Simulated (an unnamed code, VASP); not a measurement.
**Ru36C: VASP beside the unnamed code**

```xyz
37
Lattice="8.1680 0.0000 0.0000 -4.0840 7.0737 0.0000 0.0000 0.0000 8.5740" Properties=species:S:1:pos:R:3 pbc="T T T"
Ru   -0.0949    1.5194    1.0185
Ru    1.3599    0.6795    3.2606
Ru   -0.0109    1.5679    5.3712
Ru    1.3598    0.7766    7.4817
Ru   -1.3797    3.9409    1.0356
Ru   -0.0949    3.1992    3.2605
Ru   -1.3911    3.9475    5.4065
Ru   -0.0109    3.1506    7.4818
Ru   -2.7241    6.2697    1.0355
Ru   -1.3854    5.4901    3.1877
Ru   -2.7242    6.2565    5.4065
Ru   -1.3521    5.5092    7.5016
Ru    2.8145    1.5193    1.0184
Ru    4.0993    0.7776    3.2434
Ru    2.7304    1.5679    5.3712
Ru    4.1107    0.7710    7.4465
Ru    1.3597    4.0390    1.0185
Ru    2.8145    3.1991    3.2605
Ru    1.3597    3.9419    5.3713
Ru    2.7303    3.1505    7.4817
Ru    0.0210    6.3020    1.0914
Ru    1.3599    5.5225    3.2434
Ru   -0.0122    6.2829    5.3512
Ru    1.3598    5.5357    7.4465
Ru    5.4438    1.5472    1.0913
Ru    6.7884    0.7776    3.2433
Ru    5.4438    1.5855    5.3512
Ru    6.7769    0.7710    7.4465
Ru    4.0993    3.9408    1.0354
Ru    5.4438    3.1713    3.1877
Ru    4.1106    3.9474    5.4065
Ru    5.4439    3.1328    7.5016
Ru    2.6986    6.3021    1.0913
Ru    4.1052    5.4900    3.1876
Ru    2.7318    6.2829    5.3512
Ru    4.0718    5.5093    7.5017
C     1.3598    2.3593    2.1394
```

Alike in both runs: functional PBE; k mesh 2 × 2 × 2; occupations methfessel-paxton of order 1, width 0.1 eV; no spin polarisation.

The unnamed code relaxed the structure, and its values are those at the end. VASP's run is a single point on that final structure, the one shown.

```csv
,VASP,unnamed code
version,VASP 6.6.1,unnamed code
potentials or method,"VASP PAW PBE potentials, release 64 (Ru_pv, C)",plane-wave PAW DFT
plane-wave cutoff (eV),520,420
valence electrons in the cell,508,580
```

The unnamed code gave:

```
rms of the force components (eV/Å) : 0.002
```

Problem. Estimate VASP's values.

Solution. rms of the force components (eV/Å): 0.004.

VASP's potentials hold 508 valence electrons a cell and the unnamed code's 580, so a difference there can come from the potentials and not from the codes.

The k mesh is coarse, so the values compare programs but aren't converged.

How long it took:

|  | VASP | unnamed code |
| --- | --- | --- |
| wall time | not given | 17 s |
| run on | 1 MPI rank | 2 threads |
| processor | AMD EPYC 7R13 (Zen 3) | AMD EPYC 7R13 (Zen 3) |
| GPUs | 1 NVIDIA H100 GPU | 1 NVIDIA H100 GPU |
| launch command | `mpirun -np 1 vasp_std > vasp.out` | not recorded |

Each time is that of a single run on a host shared with other jobs, which can slow it. The unnamed code's time covers its whole relaxation, of 5 steps. The unnamed code was a development build.
